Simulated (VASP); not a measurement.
# Ag6Te2Rh in VASP: further runs, part 2 of 2

VASP 6.6.1. Earlier steps stand in the parts before.

## 3. Single point, PBE

The input, INCAR:

```
PREC = Accurate ; ENCUT = 520
EDIFF = 1E-6 ; ISMEAR = -1
SIGMA = 0.0532 ; LREAL = F
LASPH = T ; NELM = 60
ALGO = Normal ; ISIF = 2
LWAVE = F ; LCHARG = F
GGA = PE ; NBANDS = 56
```

The input, KPOINTS:

```
regular mesh
0
Gamma
  3 3 5
```

The input, POSCAR:

```
Ag6Te2Rh
1.0
    3.8766010000      6.7144660000      0.0000000000
   -3.8766010000      6.7144660000      0.0000000000
    0.0000000000      0.0000000000      3.8554050000
Ag Rh Te
6 1 2
Direct
    0.2420000000      0.7580000000      0.0000000000
    0.7580000000      0.0000000000      0.0000000000
    0.0000000000      0.2420000000      0.0000000000
    0.6068000000      0.3932000000      0.5000000000
    0.3932000000      0.0000000000      0.5000000000
    0.0000000000      0.6068000000      0.5000000000
    0.0000000000      0.0000000000      0.5000000000
    0.3333000000      0.3334000000      0.0000000000
    0.6667000000      0.6666000000      0.0000000000
```

Potentials or basis: VASP PAW PBE potentials, release 64 (Ag, Rh_pv, Te).

The run is started by

```bash
> cat potpaw_PBE.64/Ag/POTCAR potpaw_PBE.64/Rh_pv/POTCAR potpaw_PBE.64/Te/POTCAR > POTCAR
> mpirun -np 1 vasp_std > vasp.out
```

OUTCAR:

```text
PREC = Accurate
   ENCUT = 520
   EDIFF = 1E-6
   ISMEAR = -1
   LREAL = F
   LASPH = T
   NELM = 60
   ISIF = 2
   GGA = PE

 ion  position               nearest neighbor table
   1  0.242  0.758  0.000-   7 2.69   7 2.69   8 3.00   9 3.00   2 3.25   3 3.25   5 3.29   5 3.29
                             6 3.29   6 3.29   4 3.42   4 3.42
   2  0.758  0.000  0.000-   7 2.69   7 2.69   9 3.00   8 3.00   3 3.25   1 3.25   4 3.29   4 3.29
                             6 3.29   6 3.29   5 3.42   5 3.42
   3  0.000  0.242  0.000-   7 2.69   7 2.69   9 3.00   8 3.00   2 3.25   1 3.25   4 3.29   4 3.29
                             5 3.29   5 3.29   6 3.42   6 3.42
   4  0.607  0.393  0.500-   7 3.05   9 3.07   9 3.07   8 3.07   8 3.07   2 3.29   3 3.29   3 3.29
                             2 3.29   1 3.42   1 3.42
   5  0.393  0.000  0.500-   7 3.05   8 3.07   8 3.07   9 3.07   9 3.07   1 3.29   1 3.29   3 3.29
                             3 3.29   2 3.42   2 3.42
   6  0.000  0.607  0.500-   7 3.05   8 3.07   8 3.07   9 3.07   9 3.07   1 3.29   1 3.29   2 3.29
                             2 3.29   3 3.42   3 3.42
   7  0.000  0.000  0.500-   2 2.69   3 2.69   2 2.69   3 2.69   1 2.69   1 2.69   6 3.05   5 3.05
                             4 3.05
   8  0.333  0.333  0.000-   1 3.00   3 3.00   2 3.00   6 3.07   6 3.07   4 3.07   4 3.07   5 3.07
                             5 3.07
   9  0.667  0.667  0.000-   3 3.00   1 3.00   2 3.00   4 3.07   4 3.07   6 3.07   6 3.07   5 3.07
                             5 3.07

  LATTYP: Found a hexagonal cell.
 ALAT       =     7.7531986288
 C/A-ratio  =     0.4972663780

  Lattice vectors:

 A1 = (   3.8766010000,  -6.7144660000,   0.0000000000)
 A2 = (   3.8766010000,   6.7144660000,   0.0000000000)
 A3 = (   0.0000000000,   0.0000000000,   3.8554050000)

Analysis of symmetry for initial positions (statically):
=====================================================================
 Subroutine PRICEL returns:
 Original cell was already a primitive cell.

 Routine SETGRP: Setting up the symmetry group for a
 hexagonal supercell.

 Subroutine GETGRP returns: Found  4 space group operations
 (whereof  4 operations were pure point group operations)
 out of a pool of 24 trial point group operations.

The static configuration has the point symmetry C_2v.

Analysis of symmetry for dynamics (positions and initial velocities):
=====================================================================
 Subroutine PRICEL returns:
 Original cell was already a primitive cell.

 Routine SETGRP: Setting up the symmetry group for a
 hexagonal supercell.

 Subroutine GETGRP returns: Found  4 space group operations
 (whereof  4 operations were pure point group operations)
 out of a pool of 24 trial point group operations.

The dynamic configuration has the point symmetry C_2v.

 Subroutine INISYM returns: Found  4 space group operations
 (whereof  4 operations are pure point group operations),
 and found     1 'primitive' translations

----------------------------------------------------------------------------------------

                                     Primitive cell

[... 68 lines left out ...]
 -0.333333  0.333333  0.200000      4.000000
  0.000000  0.000000  0.400000      2.000000
  0.333333 -0.000000  0.400000      8.000000
 -0.000000  0.333333  0.400000      4.000000
 -0.333333  0.333333  0.400000      4.000000
   k-points           NKPTS =     12   k-points in BZ     NKDIM =     12   number of bands    NBANDS=     56
   number of dos      NEDOS =    301   number of ions     NIONS =      9
   total plane-waves  NPLWV = 108000
   dimension x,y,z NGX =    60 NGY =   60 NGZ =   30
   dimension x,y,z NGXF=   120 NGYF=  120 NGZF=   60
   ions per type =               6   1   2
   NGX,Y,Z   is equivalent  to a cutoff of  12.87, 12.87, 12.94 a.u.
   NGXF,Y,Z  is equivalent  to a cutoff of  25.73, 25.73, 25.87 a.u.
 SYSTEM =  unknown system
   PREC   = accura    normal or accurate (medium, high low for compatibility)
   ISTART =      0    job   : 0-new  1-cont  2-samecut
   ICHARG =      2    charge: 1-file 2-atom 10-const
   ISPIN  =      1    spin polarized calculation?
   LNONCOLLINEAR =      F non collinear calculations
   LSORBIT =      F    spin-orbit coupling
   LASPH  =      T    aspherical Exc in radial PAW
   ENCUT  =  520.0 eV  38.22 Ry    6.18 a.u.  14.42 14.42  7.17*2*pi/ulx,y,z
   NELM   =     60;   NELMIN=  2; NELMDL= -5     # of ELM steps
   EDIFF  = 0.1E-05   stopping-criterion for ELM
   LREAL  =      F    real-space projection
   EDIFFG = 0.1E-04   stopping-criterion for IOM
   NSW    =      0    number of steps for IOM
   IBRION =     -1    ionic relax: 0-MD 1-quasi-New 2-CG
   NFREE  =      0    steps in history (QN), initial steepest desc. (CG)
   ISIF   =      2    stress and relaxation
   ISYM   =      2    0-nonsym 1-usesym 2-fastsym
   POTIM  = 0.5000    time-step for ionic-motion
   TEBEG  =    0.0;   TEEND  =   0.0 temperature during run
   PSTRESS=    0.0 pullay stress
   NELECT =      93.0000    total number of electrons
   NUPDOWN=      -1.0000    fix difference up-down
   EMIN   =  10.00;   EMAX   =-10.00  energy-range for DOS
   EFERMI =   0.00;   METHOD = LEGACY
   ISMEAR =    -1;   SIGMA  =   0.05  broadening in eV -4-tet -1-fermi 0-gaus
   EFERMI_NEDOS =   21; number of points for ismear=-14 and -15
   IALGO  =     38    algorithm
   IMIX   =      4    mixing-type and parameters
     AMIX     =   0.40;   BMIX     =  1.00
     AMIX_MAG =   1.60;   BMIX_MAG =  1.00
  volume/ion in A,a.u.               =      22.30       150.49
  Fermi-wavevector in a.u.,A,eV,Ry     =   1.266820  2.393943 21.835081  1.604833
  Thomas-Fermi vector in A             =   2.400001
   LORBIT       =      0    0 simple, 1 ext, 2 COOP (PROOUT), +10 PAW based schemes
   GGA     = PE    functional components
   LHFCALC =     F    Hartree Fock is set to
   AEXX    =    0.0000 exact exchange contribution
   IVDW    =     0    specifies the selected vdW correction
   LEPSILON=     F    determine dielectric tensor
   LRPA    =     F    only Hartree local field effects (RPA)
 non-spin polarized calculation
  energy-cutoff  :      520.00
  volume of cell :      200.71
 maximum number of plane-waves:      5432
 NGX is ok and might be reduce to    60

 number of electron      93.0000005 magnetization

 Free energy of the ion-electron system (eV)
  ---------------------------------------------------
  ext. energy  EPLUGINS =         0.00000000
  ---------------------------------------------------
  free energy    TOTEN  =       -27.34397229 eV

  energy without entropy =      -27.27040562  energy(sigma->0) =      -27.30718895

 E-fermi :   6.4676     XC(G=0): -10.7921

 val. band max:        6.4313223090   @ k =  -0.0000   0.3333   0.0000
 cond. band min:       6.4810262220   @ k =  -0.3333   0.3333   0.4000
 fundamental gap:      0.0497039130
 Fermi energy:         6.4676056330

 k-point     1 :       0.0000    0.0000    0.0000
  band No.  band energies     occupation
      1     -38.5308      2.00000
      2     -38.2728      2.00000
      3     -38.2728      2.00000
      4      -5.3280      2.00000
      5      -4.8284      2.00000
      6       1.1295      2.00000
[... 697 lines left out ...]
     55      10.5392      0.00000
     56      11.0979      0.00000

------------------------ aborting loop because EDIFF is reached ----------------------------------------

  FORCE on cell =-STRESS in cart. coord.  units (eV):
  Direction    XX          YY          ZZ          XY          YZ          ZX
  --------------------------------------------------------------------------------------
  -------------------------------------------------------------------------------------
  Total       -4.1369432     -4.1365840     -1.7260494      0.0003069      0.0000000      0.0000000
  in kB      -33.0238390    -33.0209716    -13.7784771      0.0024501      0.0000000      0.0000000
  external PRESSURE =     -26.6077626 kB  Pullay stress =       0.0000000 kB

 VOLUME and BASIS-vectors are now :
 -----------------------------------------------------------------------------
  energy-cutoff  :      520.00
  volume of cell :      200.71
      direct lattice vectors                 reciprocal lattice vectors
     3.876601000  6.714466000  0.000000000     0.128978969  0.074466086  0.000000000
    -3.876601000  6.714466000  0.000000000    -0.128978969  0.074466086  0.000000000
     0.000000000  0.000000000  3.855405000     0.000000000  0.000000000  0.259376123

 POSITION                                       TOTAL-FORCE (eV/Angst)
 -----------------------------------------------------------------------------------
     -2.00033      6.71447      0.00000         0.328326      0.000427      0.000000
      2.93846      5.08957      0.00000        -0.164515     -0.284948      0.000000
     -0.93814      1.62490      0.00000        -0.163793      0.284552      0.000000
      0.82804      6.71447      1.92770         0.342786     -0.000231      0.000000
      1.52428      2.64013      1.92770        -0.171310     -0.296718      0.000000
     -2.35232      4.07434      1.92770        -0.171593      0.296746      0.000000
      0.00000      0.00000      1.92770        -0.000018     -0.000031      0.000000
     -0.00039      4.47653      0.00000         0.001218     -0.000568      0.000000
      0.00039      8.95240      0.00000        -0.001101      0.000771      0.000000
 -----------------------------------------------------------------------------------
    total drift:                               -0.000005      0.000003      0.000000

  FREE ENERGIE OF THE ION-ELECTRON SYSTEM (eV)
  ---------------------------------------------------
  free  energy   TOTEN  =       -27.3439722879 eV

  energy  without entropy=      -27.2704056210  energy(sigma->0) =      -27.30718895
```

It took 2.9 min on 1 thread of AMD EPYC 7R13 (Zen 3), shared host; peak memory 0.35 GiB.

Results:

```yaml
Free_energy: -27.3440 eV
Pressure: -2.7 GPa
Largest_force: 0.343 eV/Å
Band_gap_on_the_k_mesh: zero (an odd number of electrons rules out a gap without spin polarisation)
```

Forces on the atoms (eV/Å):
```
Ag   0.328  0.000  0.000
Ag  -0.165 -0.285  0.000
Ag  -0.164  0.285  0.000
Ag   0.343  0.000  0.000
Ag  -0.171 -0.297  0.000
Ag  -0.172  0.297  0.000
Rh   0.000  0.000  0.000
Te   0.001 -0.001  0.000
Te  -0.001  0.001  0.000
```

Caveat: spin-orbit coupling is left out, which moves the levels of the heavy elements.

## 4. Single point, PBE

The input, INCAR:

```
SYSTEM = Ag6Te2Rh
PREC = Accurate ; ENCUT = 520
EDIFF = 1E-7 ; ISMEAR = -1
SIGMA = 0.0532 ; LREAL = .False.
LASPH = .True. ; NELM = 60
ALGO = Normal ; ISIF = 2
LWAVE = .False. ; LCHARG = .True.
GGA = PE ; LELF = .True.
LVHAR = .True. ; NBANDS = 56
```

The input, KPOINTS:

```
Automatic mesh
0
Gamma
  4 4 6
  0 0 0
```

POSCAR is that of step 3.

The run is started by

```bash
> cat potpaw_PBE.64/Ag/POTCAR potpaw_PBE.64/Rh_pv/POTCAR potpaw_PBE.64/Te/POTCAR > POTCAR
> mpirun -np 1 vasp_std > vasp.out
```

Run time: 8.8 min. Hardware: 1 thread of AMD EPYC 7R13 (Zen 3), shared host; peak memory 0.44 GiB.

The run converged. Its results:

```
Free energy            : -27.3103 eV
Pressure               : -2.6 GPa
Largest force          : 0.404 eV/Å
Band gap on the k mesh : zero (an odd number of electrons rules out a gap without spin polarisation)
```

Forces on the atoms (eV/Å):
```
Ag   0.403  0.000  0.000
Ag  -0.202 -0.350  0.000
Ag  -0.201  0.349  0.000
Ag   0.330  0.000  0.000
Ag  -0.165 -0.286  0.000
Ag  -0.165  0.286  0.000
Rh   0.000  0.000  0.000
Te   0.001 -0.001  0.000
Te  -0.001  0.001  0.000
```

Stress tensor (GPa, compression positive):
```
-3.46  0.00  0.00
 0.00 -3.46  0.00
 0.00  0.00 -0.79
```

Levels at points of the mesh, in eV from the Fermi level:
| k point | band 45 | band 46 | band 47 | band 48 | band 49 | band 50 |
| --- | --- | --- | --- | --- | --- | --- |
| (0.00, 0.00, 0.00) | -0.09 | -0.09 | 0.87 | 1.25 | 1.25 | 1.73 |
| (0.50, 0.00, 0.00) | -0.13 | 0.15 | 0.25 | 0.35 | 0.44 | 1.93 |
| (0.00, 0.50, 0.00) | -0.13 | 0.15 | 0.25 | 0.35 | 0.44 | 1.93 |
| (0.00, 0.00, 0.50) | -0.59 | -0.09 | -0.09 | 0.95 | 0.95 | 1.03 |
| (0.50, 0.00, 0.50) | -0.37 | -0.29 | -0.09 | 0.17 | 0.31 | 1.86 |
| (0.00, 0.50, 0.50) | -0.37 | -0.29 | -0.09 | 0.17 | 0.31 | 1.86 |

Caveat: spin-orbit coupling is left out, which moves the levels of the heavy elements.

The gap in the log of VASP goes by the Fermi energy; the results here count the filled bands.